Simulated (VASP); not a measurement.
Set up this calculation in VASP 6.6.1, as the native input.

| Item | Value |
| --- | --- |
| Task | relaxation of the atoms |
| Functional | PBE |
| Dispersion | D3(BJ) |
| Potentials or basis | VASP PAW PBE potentials, release 64 (Ge_d, N) |
| Cutoff | 520 eV |
| k mesh | 2 × 2 × 2 |
| Occupations | fermi-dirac, width 0.1 eV |
| Spin | no spin polarisation |
| Dipole correction | no |
| Further INCAR settings | LREAL = Auto; ALGO = Normal; EDIFF = 1e-07; IBRION = 2; EDIFFG = -0.08; NSW = 45 |

The structure of Ge16N (a cell with a defect) lies in POSCAR:

```
Ge16N
1.0
    0.0000000000      5.6600000000      5.6600000000
    5.6600000000      0.0000000000      5.6600000000
    5.6600000000      5.6600000000      0.0000000000
Ge N
16 1
Direct
    0.0000000000      0.0000000000      0.0000000000
    0.1250000000      0.1250000000      0.1250000000
    0.0000000000      0.0000000000      0.5000000000
    0.1250000000      0.1250000000      0.6250000000
    0.0000000000      0.5000000000      0.0000000000
    0.1250000000      0.6250000000      0.1250000000
    0.0000000000      0.5000000000      0.5000000000
    0.1250000000      0.6250000000      0.6250000000
    0.5000000000      0.0000000000      0.0000000000
    0.6250000000      0.1250000000      0.1250000000
    0.5000000000      0.0000000000      0.5000000000
    0.6250000000      0.1250000000      0.6250000000
    0.5000000000      0.5000000000      0.0000000000
    0.6250000000      0.6250000000      0.1250000000
    0.5000000000      0.5000000000      0.5000000000
    0.6250000000      0.6250000000      0.6250000000
    0.7597956000      0.7495530000      0.7414225000
```

One way to write it, as run:

INCAR

```
SYSTEM = Ge16N
PREC = Accurate
ENCUT = 520
EDIFF = 1E-7
ISMEAR = -1
SIGMA = 0.1
LREAL = Auto
LASPH = .TRUE.
NELM = 60
ALGO = Normal
ISIF = 2
LWAVE = .FALSE.
LCHARG = .FALSE.
GGA = PE
IVDW = 12
IBRION = 2
NSW = 45
EDIFFG = -0.08
KPAR = 2
```

KPOINTS

```
regular mesh
0
G
  2 2 2
  0 0 0
```

Potentials or basis: VASP PAW PBE potentials, release 64 (Ge_d, N).

Run with:

```console
$ cat potpaw_PBE.64/Ge_d/POTCAR potpaw_PBE.64/N/POTCAR > POTCAR
$ mpirun -np 4 vasp_std > vasp.out
```

Results of the run:

- Energy gained by relaxing: 75.8 meV/atom
- Ionic steps: 44
- Pressure after relaxing: 3.3 GPa
- Largest force after relaxing: 0.065 eV/Å
- Band gap on the k mesh: zero (an odd number of electrons rules out a gap without spin polarisation)
- Dispersion energy per atom: -0.295 eV

Caveat: the k points lie up to 0.48 Å⁻¹ apart, too coarse for converged energies and pressures of a metal; an odd number of electrons without spin polarisation forces a metal; a magnetic or distorted state may lie lower; the relaxation stopped at a loose force limit of 0.08 eV/Å, so its end isn't a converged minimum.

Run time: 96 min on 4 MPI ranks on Intel(R) Xeon(R) Platinum 8488C (Sapphire Rapids), with other jobs on the host, peak memory 0.44 GiB a rank.
